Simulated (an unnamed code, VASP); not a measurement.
# Two plane-wave programs on Pt

The input POSCAR:

```
Pt
1.0
    2.9738368851      0.0000000000      0.0000000000
   -1.4869184426      2.5754182892      0.0000000000
    0.0000000000      0.0000000000      4.1297358916
Pt
2
Direct
    0.6666666667      0.3333333333      0.7500000000
    0.3333333333      0.6666666667      0.2500000000
```

Contents of INCAR.step1:

```
PREC     = Accurate       # precision mode
ENCUT    = 630            # plane-wave cutoff, eV
ISMEAR   = 0              # smearing method
SIGMA    = 0.15           # smearing width, eV
LREAL    = False          # projectors in reciprocal space
LASPH    = True           # aspherical terms in the spheres
NELM     = 120            # most SCF steps
NBANDS   = 25             # bands
GGA      = PE             # functional
ALGO     = Normal         # electronic algorithm
EDIFF    = 1E-5           # SCF threshold, eV
LWAVE    = True           # write WAVECAR
LCHARG   = False          # write CHGCAR
GGA_COMPAT= False
```

File INCAR.step2:

```
PREC     = Accurate       # precision mode
ENCUT    = 630            # plane-wave cutoff, eV
EDIFF    = 1E-6           # SCF threshold, eV
ISMEAR   = 0              # smearing method
SIGMA    = 0.15           # smearing width, eV
LREAL    = False          # projectors in reciprocal space
LASPH    = True           # aspherical terms in the spheres
NELM     = 120            # most SCF steps
ALGO     = Normal         # electronic algorithm
ISIF     = 2              # what is computed and relaxed
LWAVE    = False          # write WAVECAR
LCHARG   = True           # write CHGCAR
METAGGA  = R2SCAN         # meta-GGA
LMIXTAU  = True         
LELF     = True           # ELF
LVHAR    = True         
NBANDS   = 25             # bands
ISTART   = 1            
GGA_COMPAT= False
```

The input KPOINTS:

```
Automatic mesh
0
Gamma
  24 24 12
```

Input for the unnamed code:

```yaml
crystal:
  lattice:
    - [2.9738368851, 0.0, 0.0]
    - [-1.4869184426, 2.5754182892, 0.0]
    - [0.0, 0.0, 4.1297358916]
  atoms:
    - { symbol: Pt, position: [0.6666666667, 0.3333333333, 0.75] }
    - { symbol: Pt, position: [0.3333333333, 0.6666666667, 0.25] }
basis:
  ecutwfc: 500
kpoints:
  mp_grid: { grid: [24, 24, 12] }
hamiltonian:
  xc: r2scan
scf:
  occupations: { method: gaussian, width: 0.15 }
output:
  forces: true
  stress: true
  eigenvalues: true
```

Alike in both runs: task single point; functional r2SCAN; k mesh 24 × 24 × 12; occupations gaussian, width 0.15 eV; no spin polarisation.

```csv
,VASP,unnamed code
version,VASP 6.6.1,unnamed code
potentials or method,"VASP PAW PBE potentials, release 64 (Pt_sv_GW)","scalar-relativistic, plane waves, PAW"
plane-wave cutoff (eV),630,500
valence electrons in the cell,36,36
```

```csv
,VASP,unnamed code,unnamed code less VASP
gap on the k mesh at the Fermi level (eV),none,none,-
pressure (GPa),-0.9,-0.2,+0.68
"traceless stress, the component that is largest in VASP (GPa)",4.70,4.77,+0.064
```

VASP's potentials were made for PBE, not for r2SCAN. A gap of «none» marks a metal or a gap that the smearing closes.

Neither program's run includes spin-orbit coupling.

Time and hardware:

|  | unnamed code | VASP |
| --- | --- | --- |
| wall time | 43 s | not given |
| run on | 1 thread | 1 core |
| processor | Intel Xeon at 2.5 GHz (Skylake/Cascade Lake) | Intel Xeon 6975P-C (Granite Rapids) |
| launch command | `dft run input.yaml --threads 1 --pin off --max-ram 2560MiB --backend cpu --events-out ev --progress --plain --runs-dir out` | `mpirun -np 1 vasp_std > vasp.out` |

Each run was timed once on a host shared with other jobs, which can slow it. A time includes anything else that the run computed. The unnamed code was a development build. These times show the scale of the cost.
